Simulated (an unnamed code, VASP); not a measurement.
## Two plane-wave programs on TiMoSe4

Contents of INCAR:

```
PREC = Accurate
ENCUT = 600
EDIFF = 1E-6
ISMEAR = 0
SIGMA = 0.1
LREAL = False
LASPH = True
NELM = 100
ALGO = Normal
ISIF = 3
LWAVE = False
LCHARG = False
GGA = PE
IBRION = 2
NSW = 100
EDIFFG = -0.01
```

The input KPOINTS:

```
regular mesh
0
Gamma
  12 12 4
```

Contents of POSCAR:

```
TiMoSe4
1.0
    3.4058406810      0.0000000000      0.0000000000
   -1.7029203405      2.9495445510      0.0000000000
    0.0000000000      0.0000000000     14.0000851383
Ti Mo Se
1 1 4
Direct
    0.0000000000      0.0000000000      0.0013433176
    0.3333333333      0.6666666667      0.4986770248
    0.3333333333      0.6666666667      0.1163653532
    0.6666666667      0.3333333333      0.8862701411
    0.0000000000      0.0000000000      0.3817126161
    0.0000000000      0.0000000000      0.6156315472
```

Input for the unnamed code:

```yaml
crystal:
  lattice:
    - [3.405840681, 0.0, 0.0]
    - [-1.7029203405, 2.949544551, 0.0]
    - [0.0, 0.0, 14.0000851383]
  atoms:
    - { symbol: Ti, position: [0.0, 0.0, 0.0013433176] }
    - { symbol: Mo, position: [0.3333333333, 0.6666666667, 0.4986770248] }
    - { symbol: Se, position: [0.3333333333, 0.6666666667, 0.1163653532] }
    - { symbol: Se, position: [0.6666666667, 0.3333333333, 0.8862701411] }
    - { symbol: Se, position: [0.0, 0.0, 0.3817126161] }
    - { symbol: Se, position: [0.0, 0.0, 0.6156315472] }
basis:
  ecutwfc: 420
kpoints:
  mp_grid: { grid: [12, 12, 4] }
hamiltonian:
  xc: pbe
scf:
  occupations: { method: gaussian, width: 0.1 }
output:
  forces: true
  stress: true
  eigenvalues: true
relax:
  adjacent_minimum: "off"
  f_tol: 0.01
  max_steps: 80
  cell: { stress_tol: 0.05 }
```

Alike in both runs: task relaxation of cell and atoms; functional PBE; k mesh 12 × 12 × 4; occupations gaussian, width 0.1 eV; no spin polarisation.

```csv
,VASP,unnamed code
version,VASP 6.6.1,unnamed code
potentials or method,"VASP PAW PBE potentials, release 64 (Ti_sv, Mo_sv, Se)","scalar-relativistic, plane waves, PAW"
plane-wave cutoff (eV),600,420
valence electrons in the cell,50,90
```

|  | VASP | unnamed code | unnamed code less VASP |
| --- | --- | --- | --- |
| gap on the k mesh at the Fermi level, each at its own relaxed structure (eV) | none | none | - |
| relaxed volume (Å³/atom) | 24.22 | 24.35 | +0.127 |
| relaxed length of the cell vector where the two differ most in proportion (Å) | 14.446 | 14.530 | +0.0838 |

A gap of «none» marks a metal or a gap that the smearing closes. VASP's potentials hold 50 valence electrons a cell and the unnamed code's 90, so a difference there can come from the potentials and not from the codes.

How long it took:

|  | unnamed code | VASP |
| --- | --- | --- |
| wall time | 7.8 min | not given |
| run on | 1 thread | 1 core |
| processor | Intel Xeon at 2.7 GHz | Intel Xeon Platinum 8488C (Sapphire Rapids) |
| launch command | `dft run input.yaml --threads 1 --pin off --max-ram 2560MiB --backend cpu --events-out ev --progress --plain --runs-dir out` | `mpirun -np 1 vasp_std > vasp.out` |

Each run was timed once on a host shared with other jobs, which can slow it. The unnamed code's time covers its whole relaxation, of 7 steps. The unnamed code was a development build.
